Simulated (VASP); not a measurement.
Wanted: the native input for a VASP 6.6.1 run.

| Property | Result |
| --- | --- |
| Task | relaxation of cell and atoms |
| Functional | LDA |
| Potentials or basis | VASP PAW LDA potentials, release 64 (Ga_d, Sb) |
| Cutoff | 500 eV |
| k mesh | 4 × 4 × 4 |
| Occupations | gaussian, width 0.02 eV |
| Spin | no spin polarisation |
| Target pressure | 45 GPa |
| Dipole correction | no |
| Further INCAR settings | ALGO = Normal; EDIFF = 1e-07; IBRION = 2; EDIFFG = -0.01; NSW = 80; ISIF = 3 |

The structure of GaSb3 lies in POSCAR:

```
GaSb3
1.0
    4.7000000000      0.0000000000      0.0000000000
    0.0000000000      4.7000000000      0.0000000000
    0.0000000000      0.0000000000      4.7000000000
Ga Sb
1 3
Direct
    0.0000000000      0.0000000000      0.0000000000
    0.0000000000      0.5000000000      0.5000000000
    0.5000000000      0.0000000000      0.5000000000
    0.5000000000      0.5000000000      0.0000000000
```

These files were run (other wordings do the same):

INCAR

```
  PREC = Accurate
  ENCUT = 500
  EDIFF = 1E-7
  ISMEAR = 0
  SIGMA = 0.02
  LREAL = False
  LASPH = True
  NELM = 120
  ALGO = Normal
  ISIF = 3
  LWAVE = False
  LCHARG = False
  GGA = CA
  IBRION = 2
  NSW = 80
  EDIFFG = -0.01
  PSTRESS = 450.0
  GGA_COMPAT = False
  NELMIN = 4
```

KPOINTS

```
Automatic mesh
0
Gamma
  4 4 4
```

Potentials or basis: VASP PAW LDA potentials, release 64 (Ga_d, Sb).

Command:

```console
$ cat potpaw_LDA.64/Ga_d/POTCAR potpaw_LDA.64/Sb/POTCAR > POTCAR
$ mpirun -np 1 vasp_std > vasp.out
```

Results of the run:

The relaxed volume is 17.61 Å³/atom, the relaxed cell is a = 4.130 Å, b = 4.130 Å, c = 4.130 Å, α = 90.00°, β = 90.00°, γ = 90.00° and the space group after relaxing (to 0.1 Å) is Pm-3m (No. 221). The energy change on relaxing (the run minimises the enthalpy) is +694.1 meV/atom, the ionic steps are 10 and the pressure after relaxing is 45.0 GPa. The band gap on the k mesh is zero (bands 14 and 15 overlap by 7.97 eV).

Caveat: the cell is relaxed towards a set pressure, so the run minimises the enthalpy, not the energy; the volume moved by over 15 % at a fixed basis, so the end points are rough; spin-orbit coupling is left out, which moves the levels of the heavy elements.

It took 3.9 min on 1 thread of Intel(R) Xeon(R) Processor (Emerald Rapids), with other jobs on the host, peak memory 0.2 GiB.
